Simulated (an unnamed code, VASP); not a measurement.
# One calculation of Sn, two programs

The input INCAR:

```
PREC     = Accurate       # precision mode
ENCUT    = 520            # plane-wave cutoff, eV
EDIFF    = 1E-6           # SCF threshold, eV
ISMEAR   = -1             # smearing method
SIGMA    = 0.03           # smearing width, eV
LREAL    = F              # projectors in reciprocal space
LASPH    = T              # aspherical terms in the spheres
NELM     = 80             # most SCF steps
ALGO     = Normal         # electronic algorithm
ISIF     = 2              # what is computed and relaxed
LWAVE    = F              # write WAVECAR
LCHARG   = F              # write CHGCAR
GGA      = CA             # functional
NBANDS   = 21             # bands
```

KPOINTS

```
regular mesh
0
Gamma
  11 11 8
```

The input POSCAR:

```
Sn
1.0
   -2.8994216605      2.9008009606      1.5581694818
    2.9008009606     -2.8994216605      1.5581694818
    2.8985835788      2.8985835788     -1.5556411493
Sn
2
Direct
    0.0000164062      0.9999835938      0.0000000000
    0.7499835938      0.2500164062      0.5000000000
```

Input for the unnamed code:

```yaml
crystal:
  lattice:
    - [-2.8994216605, 2.9008009606, 1.5581694818]
    - [2.9008009606, -2.8994216605, 1.5581694818]
    - [2.8985835788, 2.8985835788, -1.5556411493]
  atoms:
    - { symbol: Sn, position: [1.64062e-05, 0.9999835938, 0.0] }
    - { symbol: Sn, position: [0.7499835938, 0.2500164062, 0.5] }
hamiltonian:
  xc: lda
  pseudopotentials:
    kind: paw
    paw:
      Sn: "pseudopotentials/Sn.paw"
basis:
  ecutwfc: 420
  fft_grid_basis: typed
kpoints:
  mp_grid: { grid: [11, 11, 8], shift: [0, 0, 0] }
magnetization:
  spin_polarized: false
scf:
  occupations: { method: fermi_dirac, width: 0.03 }
  lower_state_search: "off"
output:
  stress: true
  write_density: true
  write_potential: true
  elf: true
  volumetric_format: npy
```

Alike in both runs: task single point; functional LDA; k mesh 11 × 11 × 8; occupations fermi-dirac, width 0.03 eV; no spin polarisation.

```csv
,VASP,unnamed code
version,VASP 6.6.1,unnamed code
potentials or method,"VASP PAW LDA potentials, release 64 (Sn_d), cutoff 520 eV","plane waves (420 eV) with PAW, scalar-relativistic"
valence electrons in the cell,28,28
```

VASP gave:

| Item | Value |
| --- | --- |
| pressure (GPa) | 0.0 |
| traceless stress, the component that is largest in VASP (GPa) | -0.10 |

**Question.** Estimate the unnamed code's values.

**Answer.** Pressure (GPa): 0.0; traceless stress, the component that is largest in VASP (GPa): -0.11.

LDA's correlation is that of Perdew and Zunger in VASP and of Perdew and Wang (1992) in the unnamed code.

Run times:

- unnamed code: 6 s of wall time on 2 threads of an Intel Xeon 6975P-C (Granite Rapids), started by `dft run input.yaml --threads 2 --pin off --max-ram 5120MiB --backend cpu --events-out ev --progress --plain --runs-dir out`.

Each run was timed once on a host shared with other jobs, which can slow it. A run may also have computed things that aren't shown. The unnamed code was a development build. These times show the scale of the cost.
